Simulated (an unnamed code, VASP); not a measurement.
## Sr in VASP and in the unnamed code

```
Sr
1.0
     6.98793    0.00000    0.00000
    -3.49396    6.05172    0.00000
     0.00000    0.00000    4.16842
Sr
3
Direct
  0.00000 0.00000 0.00000
  0.33333 0.66667 0.50000
  0.66667 0.33333 0.50000
```

Alike in both runs: task single point; functional PBEsol; k mesh 6 × 6 × 9; occupations fermi-dirac, width 0.1 eV; no spin polarisation.

```csv
,VASP,unnamed code
version,VASP 6.6.1,unnamed code
potentials or method,"VASP PAW PBE potentials, release 64 (Sr_sv)","plane waves (420 eV) with PAW, scalar-relativistic"
plane-wave cutoff (eV),520,420
valence electrons in the cell,30,30
```

```tsv
	VASP	unnamed code	unnamed code less VASP
pressure (GPa)	-1.1	-1.1	-0.01
traceless stress, the component that is largest in VASP (GPa)	0.06	0.06	+0.001
```

VASP's potentials were made for PBE, not for PBEsol, and the unnamed code warns of the same on its side. With one functional, cell and mesh, what is left measures potentials, basis and numerics.
